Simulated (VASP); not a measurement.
# KBr (F-43m) in VASP: a series of runs, part 2 of 2

VASP 6.6.1. Earlier steps stand in the parts before.

## 5. Relaxation of cell and atoms, PBEsol

This run uses another cell than the first one, of 51.55 Å³/atom.

Contents of INCAR:

```
  PREC = Accurate
  ENCUT = 600
  EDIFF = 1E-6
  ISMEAR = -1
  SIGMA = 0.02
  LREAL = F
  LASPH = T
  NELM = 80
  ALGO = Normal
  ISIF = 3
  LWAVE = F
  LCHARG = F
  GGA = PS
  IBRION = 2
  NSW = 80
  EDIFFG = -0.005
```

Contents of KPOINTS:

```
Automatic mesh
0
Gamma
  6 6 6
```

Contents of POSCAR:

```
KBr
1.0
    0.0000000000      3.7216415983      3.7216415983
    3.7216415983      0.0000000000      3.7216415983
    3.7216415983      3.7216415983      0.0000000000
K Br
1 1
Direct
    0.0000000000      0.0000000000      0.0000000000
    0.2500000000      0.2500000000      0.2500000000
```

Potentials or basis: VASP PAW PBE potentials, release 64 (K_sv, Br).

Command:

```sh
> cat potpaw_PBE.64/K_sv/POTCAR potpaw_PBE.64/Br/POTCAR > POTCAR
> mpirun -np 1 vasp_std > vasp.out
```

OUTCAR:

```text
PREC = Accurate
   ENCUT = 600
   EDIFF = 1E-6
   ISMEAR = -1
   LREAL = F
   LASPH = T
   NELM = 80
   ISIF = 3
   GGA = PS
   IBRION = 2
   NSW = 80
   EDIFFG = -0.005

 ion  position               nearest neighbor table
   1  0.000  0.000  0.000-   2 3.22   2 3.22   2 3.22   2 3.22
   2  0.250  0.250  0.250-   1 3.22   1 3.22   1 3.22   1 3.22

  LATTYP: Found a face centered cubic cell.
 ALAT       =     7.4432831966

  Lattice vectors:

 A1 = (   0.0000000000,   3.7216415983,   3.7216415983)
 A2 = (   3.7216415983,   0.0000000000,   3.7216415983)
 A3 = (   3.7216415983,   3.7216415983,   0.0000000000)

Analysis of symmetry for initial positions (statically):
=====================================================================
 Subroutine PRICEL returns:
 Original cell was already a primitive cell.

 Routine SETGRP: Setting up the symmetry group for a
 face centered cubic supercell.

 Subroutine GETGRP returns: Found 24 space group operations
 (whereof 24 operations were pure point group operations)
 out of a pool of 48 trial point group operations.

The static configuration has the point symmetry T_d .

Analysis of symmetry for dynamics (positions and initial velocities):
=====================================================================
 Subroutine PRICEL returns:
 Original cell was already a primitive cell.

 Routine SETGRP: Setting up the symmetry group for a
 face centered cubic supercell.

 Subroutine GETGRP returns: Found 24 space group operations
 (whereof 24 operations were pure point group operations)
 out of a pool of 48 trial point group operations.

The dynamic configuration has the point symmetry T_d .

 Subroutine INISYM returns: Found 24 space group operations
 (whereof 24 operations are pure point group operations),
 and found     1 'primitive' translations

----------------------------------------------------------------------------------------

                                     Primitive cell
[... 94 lines left out ...]
   NUPDOWN=      -1.0000    fix difference up-down
   EMIN   =  10.00;   EMAX   =-10.00  energy-range for DOS
   EFERMI =   0.00;   METHOD = LEGACY
   ISMEAR =    -1;   SIGMA  =   0.02  broadening in eV -4-tet -1-fermi 0-gaus
   EFERMI_NEDOS =   21; number of points for ismear=-14 and -15
   IALGO  =     38    algorithm
   IMIX   =      4    mixing-type and parameters
     AMIX     =   0.40;   BMIX     =  1.00
     AMIX_MAG =   1.60;   BMIX_MAG =  1.00
  volume/ion in A,a.u.               =      51.55       347.86
  Fermi-wavevector in a.u.,A,eV,Ry     =   0.879772  1.662529 10.530900  0.773999
  Thomas-Fermi vector in A             =   2.000042
   LORBIT       =      0    0 simple, 1 ext, 2 COOP (PROOUT), +10 PAW based schemes
   GGA     = PS    functional components
   LHFCALC =     F    Hartree Fock is set to
   AEXX    =    0.0000 exact exchange contribution
   IVDW    =     0    specifies the selected vdW correction
   LEPSILON=     F    determine dielectric tensor
   LRPA    =     F    only Hartree local field effects (RPA)
 conjugate gradient relaxation of ions
 non-spin polarized calculation
  energy-cutoff  :      600.00
  volume of cell :      103.09
 maximum number of plane-waves:      3479
   NGX = 21   NGY = 21   NGZ = 21

--------------------------------------- Ionic step        1  -------------------------------------------

 number of electron      16.0000000 magnetization

 Free energy of the ion-electron system (eV)
  ---------------------------------------------------
  ext. energy  EPLUGINS =         0.00000000
  ---------------------------------------------------
  free energy    TOTEN  =        -6.22236550 eV

  energy without entropy =       -6.22236550  energy(sigma->0) =       -6.22236550

------------------------ aborting loop because EDIFF is reached ----------------------------------------

  FORCE on cell =-STRESS in cart. coord.  units (eV):
  Direction    XX          YY          ZZ          XY          YZ          ZX
  --------------------------------------------------------------------------------------
  -------------------------------------------------------------------------------------
  Total       -0.2815254     -0.2815254     -0.2815254      0.0000000      0.0000000      0.0000000
  in kB       -4.3751662     -4.3751662     -4.3751662      0.0000000      0.0000000      0.0000000
  external PRESSURE =      -4.3751662 kB  Pullay stress =       0.0000000 kB
[... 59 lines left out ...]
--------------------------------------- Ionic step        3  -------------------------------------------

 number of electron      15.9999998 magnetization

 Free energy of the ion-electron system (eV)
  ---------------------------------------------------
  ext. energy  EPLUGINS =         0.00000000
  ---------------------------------------------------
  free energy    TOTEN  =        -6.22950008 eV

  energy without entropy =       -6.22950008  energy(sigma->0) =       -6.22950008

 E-fermi :  -2.5385     XC(G=0):  -6.0697

 val. band max:       -3.1401012848   @ k =  -0.3333   0.1667   0.0000
 cond. band min:       1.1867391011   @ k =   0.0000   0.0000   0.0000
 fundamental gap:      4.3268403859
 Fermi energy:        -2.5384965049

 k-point     1 :       0.0000    0.0000    0.0000
  band No.  band energies     occupation
      1     -30.7210      2.00000
      2     -15.0243      2.00000
      3     -14.2878      2.00000
      4     -14.2878      2.00000
      5     -14.2878      2.00000
      6      -3.1590      2.00000
      7      -3.1590      2.00000
      8      -3.1590      2.00000
      9       1.1867      0.00000
     10       5.4989      0.00000
     11       5.4989      0.00000
     12       6.5190      0.00000
[... 252 lines left out ...]
  FREE ENERGIE OF THE ION-ELECTRON SYSTEM (eV)
  ---------------------------------------------------
  free  energy   TOTEN  =        -6.2295000794 eV

  energy  without entropy=       -6.2295000794  energy(sigma->0) =       -6.22950008

 reached required accuracy - stopping structural energy minimisation
```

CONTCAR:

```text
KBr
   1.00000000000000
     0.0000000000000000    3.6608418748618350    3.6608418748618350
     3.6608418748618350    0.0000000000000000    3.6608418748618350
     3.6608418748618350    3.6608418748618350    0.0000000000000000
  K               Br
     1     1
Direct
     0.0000000000000000    0.0000000000000000    0.0000000000000000
     0.2500000000000000    0.2500000000000000    0.2500000000000000

  0.00000000E+00  0.00000000E+00  0.00000000E+00
  0.00000000E+00  0.00000000E+00  0.00000000E+00
```

It took 90 s on 1 thread of Intel Xeon 6975P-C (Granite Rapids), shared host; peak memory 0.28 GiB.

Results:

```
Free energy                           : -6.2295 eV
Relaxed volume                        : 49.06 Å³/atom
Relaxed cell                          : a = 5.177 Å, b = 5.177 Å, c = 5.177 Å, α = 60.00°, β = 60.00°, γ = 60.00°
Space group after relaxing (to 0.1 Å) : F-43m (No. 216)
Energy gained by relaxing             : 3.6 meV/atom
Ionic steps                           : 3
Pressure after relaxing               : 0.0 GPa
Band gap on the k mesh                : 4.33 eV (least direct gap 4.35 eV)
```

Step by step:
```tsv
step	energy change (eV)	largest force (eV/Å)	pressure (GPa)	volume (Å³)
1	0.0000	0.0000	-0.44	103.09
2	-0.0046	0.0000	-0.27	101.01
3	-0.0071	0.0000	0.00	98.12
```

Final structure:
```
CELL_PARAMETERS angstrom
0.00000 3.66084 3.66084
3.66084 0.00000 3.66084
3.66084 3.66084 0.00000
ATOMIC_POSITIONS crystal
K 0.00000 0.00000 0.00000
Br 0.25000 0.25000 0.25000
```

Levels at points of the mesh, in eV from the valence-band top:
| k point | band 4 | band 5 | band 6 | band 7 | band 8 | band 9 | band 10 | band 11 | band 12 |
| --- | --- | --- | --- | --- | --- | --- | --- | --- | --- |
| (0.00, 0.00, 0.00) | -11.15 | -11.15 | -0.02 | -0.02 | -0.02 | 4.33 | 8.64 | 8.64 | 9.66 |
| (0.50, 0.00, 0.00) | -11.15 | -10.93 | -0.41 | 0.00 | 0.00 | 6.58 | 7.09 | 8.25 | 8.25 |
| (0.50, 0.50, 0.00) | -11.17 | -10.86 | -0.46 | -0.01 | -0.01 | 6.13 | 7.19 | 9.09 | 9.55 |

Caveat: the structure was generated, so it needn't be the stable form of KBr; the PAW data sets were made with another functional, which shifts forces and pressure a little.

## 6. Relaxation of cell and atoms, LDA

This run uses another cell than the first one, of 51.55 Å³/atom.

Contents of INCAR:

```
SYSTEM = KBr
PREC     = Accurate       ! precision mode
ENCUT    = 600            ! plane-wave cutoff, eV
EDIFF    = 1E-6           ! SCF threshold, eV
ISMEAR   = -1             ! smearing method
SIGMA    = 0.02           ! smearing width, eV
LREAL    = .FALSE.        ! projectors in reciprocal space
LASPH    = .TRUE.         ! aspherical terms in the spheres
NELM     = 80             ! most SCF steps
ALGO     = Normal         ! electronic algorithm
ISIF     = 3              ! what is computed and relaxed
LWAVE    = .FALSE.        ! write WAVECAR
LCHARG   = .FALSE.        ! write CHGCAR
GGA      = CA             ! functional
IBRION   = 2              ! ionic algorithm
NSW      = 80             ! ionic steps
EDIFFG   = -0.005         ! ionic threshold
```

Contents of KPOINTS:

```
Automatic mesh
0
G
  6 6 6
  0 0 0
```

POSCAR is that of step 5.

Potentials or basis: VASP PAW LDA potentials, release 64 (K_sv, Br).

Command:

```sh
> cat potpaw_LDA.64/K_sv/POTCAR potpaw_LDA.64/Br/POTCAR > POTCAR
> mpirun -np 1 vasp_std > vasp.out
```

It took 91 s on 1 thread of Intel Xeon 6975P-C (Granite Rapids), shared host; peak memory 0.23 GiB.

Results (log left out):

| Property | Result |
| --- | --- |
| Free energy | -6.5038 eV |
| Relaxed volume | 45.35 Å³/atom |
| Relaxed cell | a = 5.043 Å, b = 5.043 Å, c = 5.043 Å, α = 60.00°, β = 60.00°, γ = 60.00° |
| Space group after relaxing (to 0.1 Å) | F-43m (No. 216) |
| Energy gained by relaxing | 25.3 meV/atom |
| Ionic steps | 4 |
| Pressure after relaxing | 0.0 GPa |
| Band gap on the k mesh | 4.13 eV (least direct gap 4.17 eV) |

Step by step:
```tsv
step	energy change (eV)	largest force (eV/Å)	pressure (GPa)	volume (Å³)
1	0.0000	0.0000	-1.17	103.09
2	-0.0335	0.0000	-0.75	97.58
3	-0.0502	0.0000	-0.12	91.73
4	-0.0505	0.0000	0.01	90.70
```

Final structure:
```xyz
2
Lattice="0.0000 3.5661 3.5661 3.5661 0.0000 3.5661 3.5661 3.5661 0.0000" Properties=species:S:1:pos:R:3 pbc="T T T"
K     0.0000    0.0000    0.0000
Br    1.7830    1.7830    1.7830
```

Levels at points of the mesh, in eV from the valence-band top:
| k point | band 4 | band 5 | band 6 | band 7 | band 8 | band 9 | band 10 | band 11 | band 12 |
| --- | --- | --- | --- | --- | --- | --- | --- | --- | --- |
| (0.00, 0.00, 0.00) | -10.92 | -10.92 | -0.04 | -0.04 | -0.04 | 4.13 | 8.58 | 8.58 | 9.71 |
| (0.50, 0.00, 0.00) | -10.93 | -10.68 | -0.48 | 0.00 | 0.00 | 6.52 | 6.99 | 8.16 | 8.16 |
| (0.50, 0.50, 0.00) | -10.94 | -10.60 | -0.55 | -0.01 | -0.01 | 5.87 | 7.05 | 9.34 | 9.55 |

Caveat: the structure was generated, so it needn't be the stable form of KBr. A k mesh can miss the band edges.

## 7. Summary

```csv
task,level,potentials or basis,cell,cutoff (eV),smearing,gap on the mesh (eV),pressure (GPa),relaxed volume (Å³/atom)
single point,r2SCAN,"VASP PAW PBE potentials, release 64 (K_sv, Br)","a = 5.216 Å, angles 60.0°, 2 atoms",520,fermi-dirac 0.02 eV,4.84,0.0,-
single point,r2SCAN,"VASP PAW PBE potentials, release 64 (K_sv, Br)","a = 5.216 Å, angles 60.0°, 2 atoms",520,gaussian 0.01 eV,4.84,0.0,-
relaxation of cell and atoms,PBE,"VASP PAW PBE potentials, release 64 (K_sv, Br)","relaxed from a = 4.960 Å, angles 60.0°, 2 atoms",600,fermi-dirac 0.02 eV,4.23,0.0,51.67
relaxation of cell and atoms,PBEsol,"VASP PAW PBE potentials, release 64 (K_sv, Br)","relaxed from a = 5.263 Å, angles 60.0°, 2 atoms",600,fermi-dirac 0.02 eV,4.33,0.0,49.06
relaxation of cell and atoms,LDA,"VASP PAW LDA potentials, release 64 (K_sv, Br)","relaxed from a = 5.263 Å, angles 60.0°, 2 atoms",600,fermi-dirac 0.02 eV,4.13,0.0,45.35
```

Alike in all rows: no spin polarisation; k mesh 6 × 6 × 6.

Caveats: the structure was generated, so it needn't be the stable form of KBr; the PAW data sets were made with another functional, which shifts forces and pressure a little (at least some runs); the volume moved by over 15 % at a fixed basis, so the end points are rough (at least some runs).

Total energies depend on the potentials used, so only differences within one code and one set of settings carry meaning.
